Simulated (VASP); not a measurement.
# Ga16HO24 (a cell with a defect) in VASP: single point with PBE

Aim: the single point of Ga16HO24 (a cell with a defect) with PBE.

Program: VASP 6.6.1. These are calculated values, not measurements. Logs are shortened: lines on timing, memory, paths and dates and some standing lists are left out, and cuts for length are marked.

### 1 The cell of the first run

The cell holds a defect, 41 atoms: a = 7.308 Å, b = 7.308 Å, c = 7.308 Å, α = 86.29°, β = 86.29°, γ = 86.29°.

### 2 Single point, PBE, collinear spin

The input, INCAR:

```
PREC = Accurate
ENCUT = 520
EDIFF = 1E-6
ISMEAR = 0
SIGMA = 0.05
LREAL = Auto
LASPH = True
NELM = 150
ALGO = Normal
ISIF = 2
LWAVE = False
LCHARG = True
ISPIN = 2
MAGMOM = 0 0 0 0 0 0 0.2 0 0 0 0 0 0 0 0 0 0 0 0 0 0 0 0 0 0 0 0.2 0 0 0 0 0 0 0 0 0 0 0 0 0.2 0.2
LORBIT = 11
GGA = PE
LELF = True
LVHAR = True
NBANDS = 206
NELECT = 352.0
LUSENCCL = False
```

The input, KPOINTS:

```
Automatic mesh
0
Gamma
  3 3 3
```

The input, POSCAR:

```
Ga16HO24
1.0
   -4.9973980000     -2.8852490000      4.4835500000
    4.9973980000     -2.8852490000      4.4835500000
    0.0000000000      5.7704990000      4.4835500000
Ga O H
16 24 1
Direct
    0.8535403000      0.3565279276      0.3545499860
    0.3581640921      0.8481826585      0.3516525691
    0.3642681632      0.3564165377      0.8521157871
    0.8485215956      0.8521924902      0.8521542414
    0.6426508673      0.1431291353      0.1426247927
    0.1407602362      0.6435684504      0.1412471995
    0.1469938242      0.1440864755      0.6208762230
    0.6401436554      0.6478289908      0.6374842091
    0.1507534708      0.1450334287      0.1624866468
    0.6456284199      0.6445516347      0.1406566329
    0.6409338229      0.1399162786      0.6396774530
    0.1417267632      0.6417968120      0.6427979711
    0.3613899205      0.3635461226      0.3552594286
    0.8557348028      0.8555921844      0.3523679999
    0.8410409583      0.3608590150      0.8498271091
    0.3534516518      0.8573392180      0.8551469549
    0.7474365014      0.4010952391      0.0955020347
    0.2470150578      0.9016623084      0.0966011599
    0.2478489222      0.3975274256      0.6002064798
    0.7470384677      0.8999449178      0.5950373190
    0.9028967963      0.0985414944      0.2518569871
    0.4016347376      0.6003219638      0.2453570685
    0.3952359062      0.1015225089      0.7480726294
    0.8999756489      0.5991110547      0.7476248892
    0.5989652424      0.2503503509      0.3989407753
    0.0976806487      0.7504674143      0.4015914353
    0.0769128132      0.2327043408      0.9159808564
    0.5942770854      0.7473734268      0.8980595480
    0.2630889937      0.0947574856      0.3956229775
    0.7484154674      0.5987023796      0.3981037312
    0.7432281045      0.0969953467      0.8981575370
    0.2428675693      0.5916122160      0.8988859617
    0.3992317168      0.2523403051      0.0946560570
    0.8998832253      0.7501003816      0.0950697062
    0.9026714538      0.2500274949      0.5980142484
    0.3956731183      0.7498979636      0.5982621080
    0.0991906374      0.4015718295      0.2535864569
    0.5987429331      0.9009949942      0.2470627287
    0.5985448804      0.4032894543      0.7406839697
    0.0931424797      0.9133078769      0.7542310571
    0.0482174653      0.1041739401      0.8950867465
```

Potentials or basis: VASP PAW PBE potentials, release 64 (Ga_d, O, H).

Started as:

```
$ cat potpaw_PBE.64/Ga_d/POTCAR potpaw_PBE.64/O/POTCAR potpaw_PBE.64/H/POTCAR > POTCAR
$ mpirun -np 1 vasp_std > vasp.out
```

OUTCAR:

```text
PREC = Accurate
   ENCUT = 520
   EDIFF = 1E-6
   ISMEAR = 0
   LREAL = Auto
   LASPH = True
   NELM = 150
   ISIF = 2
   ISPIN = 2
   LORBIT = 11
   GGA = PE
   NELECT = 352.0

 ion  position               nearest neighbor table
   1  0.854  0.357  0.355-  30 1.92  37 1.94  35 1.94  25 2.06  21 2.08  17 2.09   5 2.85   9 2.92

   2  0.358  0.848  0.352-  38 1.92  36 1.93  29 1.93  22 2.02  26 2.08  18 2.08   6 2.84   9 2.89
                            10 2.91
   3  0.364  0.356  0.852-  39 1.89  33 1.91  32 1.92  23 2.05  19 2.07  27 2.35  11 2.92
   4  0.849  0.852  0.852-  34 1.93  31 1.94  40 1.95  24 2.05  28 2.05  20 2.06   8 2.81  10 2.90
[... 18 lines left out ...]
  16  0.353  0.857  0.855-  18 1.92  28 1.92  23 1.94  36 2.08  40 2.09  32 2.15  12 2.87
  17  0.747  0.401  0.096-  15 1.91  10 1.92   5 2.08   1 2.09
  18  0.247  0.902  0.097-  16 1.92   9 1.95   6 2.08   2 2.08
  19  0.248  0.398  0.600-  12 1.94  13 1.95   7 2.03   3 2.07
  20  0.747  0.900  0.595-  11 1.91  14 1.93   8 2.04   4 2.06
  21  0.903  0.099  0.252-  14 1.92   9 1.93   1 2.08   5 2.11
  22  0.402  0.600  0.245-  13 1.89  10 1.93   2 2.02   6 2.10
  23  0.395  0.102  0.748-  16 1.94  11 1.94   3 2.05   7 2.09
  24  0.900  0.599  0.748-  15 1.91  12 1.92   4 2.05   8 2.11
  25  0.599  0.250  0.399-  13 1.91  11 1.92   1 2.06   5 2.07
  26  0.098  0.750  0.402-  12 1.92  14 1.93   2 2.08   6 2.10
  27  0.077  0.233  0.916-  41 1.00   9 1.97  15 1.98   7 2.31   3 2.35
  28  0.594  0.747  0.898-  16 1.92  10 1.93   4 2.05   8 2.08
  29  0.263  0.095  0.396-   7 1.85   2 1.93   9 1.94  13 2.13
  30  0.748  0.599  0.398-   8 1.92   1 1.92  10 2.07  14 2.08
  31  0.743  0.097  0.898-   5 1.93   4 1.94  11 2.07  15 2.10
  32  0.243  0.592  0.899-   3 1.92   6 1.93  12 2.06  16 2.15
  33  0.399  0.252  0.095-   3 1.91   5 1.95   9 2.04  13 2.11
  34  0.900  0.750  0.095-   6 1.92   4 1.93  10 2.06  14 2.08
  35  0.903  0.250  0.598-   7 1.91   1 1.94  15 2.07  11 2.12
  36  0.396  0.750  0.598-   8 1.92   2 1.93  12 2.06  16 2.08
  37  0.099  0.402  0.254-   6 1.93   1 1.94   9 2.03  13 2.09
  38  0.599  0.901  0.247-   5 1.92   2 1.92  14 2.07  10 2.07
  39  0.599  0.403  0.741-   3 1.89   8 1.93  15 1.99  11 2.10
  40  0.093  0.913  0.754-   7 1.94   4 1.95  16 2.09  12 2.19
  41  0.048  0.104  0.895-  27 1.00

  LATTYP: Found a trigonal (rhomboedric) cell.
 ALAT       =     7.3075905271
 COS(alpha) =     0.0646598802

  Lattice vectors:

 A1 = (  -4.9973980000,  -2.8852490000,   4.4835500000)
 A2 = (   4.9973980000,  -2.8852490000,   4.4835500000)
 A3 = (   0.0000000000,   5.7704990000,   4.4835500000)

Analysis of symmetry for initial positions (statically):
=====================================================================
 Subroutine PRICEL returns:
 Original cell was already a primitive cell.

 Routine SETGRP: Setting up the symmetry group for a
 trigonal (rhombohedral) supercell.

 Subroutine GETGRP returns: Found  1 space group operations
 (whereof  1 operations were pure point group operations)
[... 211 lines left out ...]
   EFERMI =   0.00;   METHOD = LEGACY
   ISMEAR =     0;   SIGMA  =   0.05  broadening in eV -4-tet -1-fermi 0-gaus
   EFERMI_NEDOS =   21; number of points for ismear=-14 and -15
   IALGO  =     38    algorithm
   IMIX   =      4    mixing-type and parameters
     AMIX     =   0.40;   BMIX     =  1.00
     AMIX_MAG =   1.60;   BMIX_MAG =  1.00
  volume/ion in A,a.u.               =       9.46        63.84
  Fermi-wavevector in a.u.,A,eV,Ry     =   1.584974  2.995167 34.179784  2.512143
  Thomas-Fermi vector in A             =   2.684510
   LORBIT       =     11    0 simple, 1 ext, 2 COOP (PROOUT), +10 PAW based schemes
   GGA     = PE    functional components
   LHFCALC =     F    Hartree Fock is set to
   AEXX    =    0.0000 exact exchange contribution
   IVDW    =     0    specifies the selected vdW correction
   LEPSILON=     F    determine dielectric tensor
   LRPA    =     F    only Hartree local field effects (RPA)
 spin polarized calculation
 Gauss-broadening in eV      SIGMA  =   0.05
  energy-cutoff  :      520.00
  volume of cell :      387.88
 maximum number of plane-waves:     10490
 NGX is ok and might be reduce to    54

 number of electron     351.9999998 magnetization       0.0001335

 number of electron     351.9999998 magnetization      -0.0002556

 Free energy of the ion-electron system (eV)
  ---------------------------------------------------
  ext. energy  EPLUGINS =         0.00000000
  ---------------------------------------------------
  free energy    TOTEN  =      -246.51328106 eV

  energy without entropy =     -246.51328106  energy(sigma->0) =     -246.51328106

 E-fermi :   4.7993     XC(G=0): -12.1676

 val. band max:        4.5357038876   @ k =   0.3333   0.0000  -0.3333
 cond. band min:       7.2768957362   @ k =   0.0000   0.0000   0.0000
 fundamental gap:      2.7411918485
 Fermi energy:         4.7992691202

 spin component 1

 k-point     1 :       0.0000    0.0000    0.0000
  band No.  band energies     occupation
      1     -15.2014      1.00000
      2     -14.2449      1.00000
      3     -13.6634      1.00000
      4     -13.4673      1.00000
      5     -13.4201      1.00000
      6     -13.0770      1.00000
[... 2663 lines left out ...]
    187      11.5423      0.00000
    188      11.7071      0.00000
 Fermi energy:         4.7992691202

 spin component 2

 k-point     1 :       0.0000    0.0000    0.0000
  band No.  band energies     occupation
      1     -15.2014      1.00000
      2     -14.2449      1.00000
      3     -13.6634      1.00000
      4     -13.4673      1.00000
      5     -13.4201      1.00000
      6     -13.0770      1.00000
[... 2663 lines left out ...]
    187      11.5423      0.00000
    188      11.7071      0.00000
 [bands above 188 left out]

------------------------ aborting loop because EDIFF is reached ----------------------------------------

  FORCE on cell =-STRESS in cart. coord.  units (eV):
  Direction    XX          YY          ZZ          XY          YZ          ZX
  --------------------------------------------------------------------------------------
  -------------------------------------------------------------------------------------
  Total       13.9944865     17.1944793     13.1623161      1.3476270      1.7584701     -1.1398536
  in kB       57.8052115     71.0230070     54.3678730      5.5664683      7.2634845     -4.7082457
  external PRESSURE =      61.0653638 kB  Pullay stress =       0.0000000 kB

 VOLUME and BASIS-vectors are now :
 -----------------------------------------------------------------------------
  energy-cutoff  :      520.00
  volume of cell :      387.88
      direct lattice vectors                 reciprocal lattice vectors
    -4.997398000 -2.885249000  4.483550000    -0.100052067 -0.057765083  0.074345854
     4.997398000 -2.885249000  4.483550000     0.100052067 -0.057765083  0.074345854
     0.000000000  5.770499000  4.483550000     0.000000000  0.115530166  0.074345841

 POSITION                                       TOTAL-FORCE (eV/Angst)
 -----------------------------------------------------------------------------------
     -2.48377     -1.44542      7.01504         0.027178     -0.017706      0.003047
      2.44882     -1.45140      6.98537        -0.007240     -0.024757      0.021967
     -0.03924      2.83778      7.05173         0.001400      0.013669      0.016051
      0.01834      0.01037     11.44591         0.023281      0.041815     -0.019877
     -2.49631     -1.44415      4.16255        -0.031909     -0.001361     -0.009076
      2.51273     -1.44792      4.14987         0.015338      0.023524     -0.000213
[... 8 lines left out ...]
     -2.39966      1.43615      9.19902         0.030540      0.019448      0.023600
      2.51813      1.44119      9.26274        -0.028999      0.010529      0.028709
     -1.73081     -2.76271      5.57769        -0.0
```

OSZICAR:

```text
N       E                     dE             d eps       ncg     rms          rms(c)
DAV:   1     0.759860737158E+04    0.75986E+04   -0.12345E+05 12172   0.323E+03
DAV:   2     0.176770548113E+04   -0.58309E+04   -0.54474E+04 11544   0.979E+02
DAV:   3    -0.359132260139E+02   -0.18036E+04   -0.17110E+04 14376   0.356E+02
DAV:   4    -0.261444498041E+03   -0.22553E+03   -0.22081E+03 13656   0.135E+02
DAV:   5    -0.279717161448E+03   -0.18273E+02   -0.18141E+02 16840   0.405E+01    0.341E+01
DAV:   6    -0.245704800438E+03    0.34012E+02   -0.13232E+02 20640   0.647E+01    0.936E+00
DAV:   7    -0.246652105904E+03   -0.94731E+00   -0.15230E+01 13384   0.109E+01    0.658E+00
DAV:   8    -0.246575803194E+03    0.76303E-01   -0.21761E+00 17944   0.109E+01    0.214E+00
DAV:   9    -0.246507572667E+03    0.68231E-01   -0.57047E-01 15728   0.623E+00    0.722E-01
DAV:  10    -0.246511636935E+03   -0.40643E-02   -0.18263E-01 18456   0.198E+00    0.401E-01
DAV:  11    -0.246512460148E+03   -0.82321E-03   -0.28531E-02 13536   0.109E+00    0.226E-01
DAV:  12    -0.246512961234E+03   -0.50109E-03   -0.82022E-03 17528   0.801E-01    0.585E-02
DAV:  13    -0.246513171149E+03   -0.20992E-03   -0.20323E-03 13200   0.409E-01    0.321E-02
DAV:  14    -0.246513274492E+03   -0.10334E-03   -0.13080E-03 16816   0.182E-01    0.225E-02
DAV:  15    -0.246513274999E+03   -0.50657E-06   -0.13781E-04 18744   0.141E-01    0.142E-02
DAV:  16    -0.246513281428E+03   -0.64291E-05   -0.13787E-04 13992   0.496E-02    0.102E-02
DAV:  17    -0.246513281059E+03    0.36868E-06   -0.96884E-06 15072   0.395E-02
   1 F= -.24651328E+03 E0= -.24651328E+03  d E =-.315261E-14  mag=    -0.0000
```

stdout:

```text
Offloading initialized ...    1 GPUs detected
 POSCAR found type information on POSCAR GaO H
 POSCAR found :  3 types and      41 ions
 scaLAPACK will be used selectively (only on CPU)
 LDA part: xc-table for (Slater+PW92), standard interpolation
 POSCAR, INCAR and KPOINTS ok, starting setup
 FFT: planning ... GRIDC
 FFT: planning ... GRID_SOFT
 FFT: planning ... GRID
 WAVECAR not read
 entering main loop
 the old and the new charge density differ
 old charge density:   353.00000 new  352.00000
    0.341E+01
```

Run time: 22 min. Hardware: 1 × NVIDIA H100 80GB with 1 thread of AMD EPYC 7R13 (Zen 3), shared host; peak memory 2.3 GiB.

Results:

* Free energy: -246.5133 eV
* Largest force: 0.157 eV/Å
* Net moment: 0.00 μB per cell
* Valence electrons inside the program's atomic spheres: Ga 11.64, 11.67, 11.65, 11.63, 11.69, 11.66, 11.71, 11.62 (each value once); O 5.07, 5.08, 5.06, 5.16, 5.11, 5.09, 5.05 (each value once); H 0.71

Forces on the atoms (eV/Å):
```
Ga   0.027 -0.018  0.003
Ga  -0.007 -0.025  0.022
Ga   0.001  0.014  0.016
Ga   0.023  0.042 -0.020
Ga  -0.032 -0.001 -0.009
Ga   0.015  0.024  0.000
Ga  -0.003 -0.039 -0.018
Ga  -0.008 -0.017  0.002
Ga  -0.006  0.047  0.003
Ga   0.006 -0.002 -0.001
Ga  -0.016 -0.007 -0.005
Ga   0.016 -0.014 -0.038
Ga  -0.007 -0.024 -0.001
Ga   0.012  0.003 -0.015
Ga   0.031  0.019  0.024
Ga  -0.029  0.011  0.029
O   -0.015  0.000 -0.023
O   -0.012 -0.036 -0.049
O   -0.023  0.026 -0.001
O    0.025  0.020  0.032
O    0.014 -0.002  0.018
O   -0.004  0.056 -0.036
O    0.049  0.007  0.006
O   -0.021 -0.023  0.022
O    0.028  0.025 -0.010
O   -0.017  0.015  0.029
O   -0.005 -0.154  0.033
O    0.031 -0.012 -0.030
O    0.062  0.043  0.052
O   -0.003  0.020  0.002
O   -0.005 -0.040  0.004
O   -0.022 -0.033 -0.029
O    0.029 -0.034 -0.028
O   -0.021 -0.024  0.002
O   -0.060  0.026  0.036
O    0.031  0.051  0.006
O   -0.031 -0.008  0.028
O    0.014 -0.002  0.004
O   -0.013  0.033 -0.031
O    0.006 -0.030  0.058
H   -0.060  0.063 -0.088
```

Levels at points of the mesh, in eV from the Fermi level:
Spin up:
```tsv
k point	band 173	band 174	band 175	band 176	band 177	band 178	band 179	band 180
(0.00, 0.00, 0.00)	-0.48	-0.43	-0.40	-0.37	2.48	6.08	6.19	6.22
```
Spin down:
```csv
k point,band 173,band 174,band 175,band 176,band 177,band 178,band 179,band 180
"(0.00, 0.00, 0.00)",-0.48,-0.43,-0.40,-0.37,2.48,6.08,6.19,6.22
```

Caveat: the cell carries a net charge on a neutralising background, which shifts energy and pressure; the cell is charged against a uniform background, so pressure and absolute levels hang on convention.
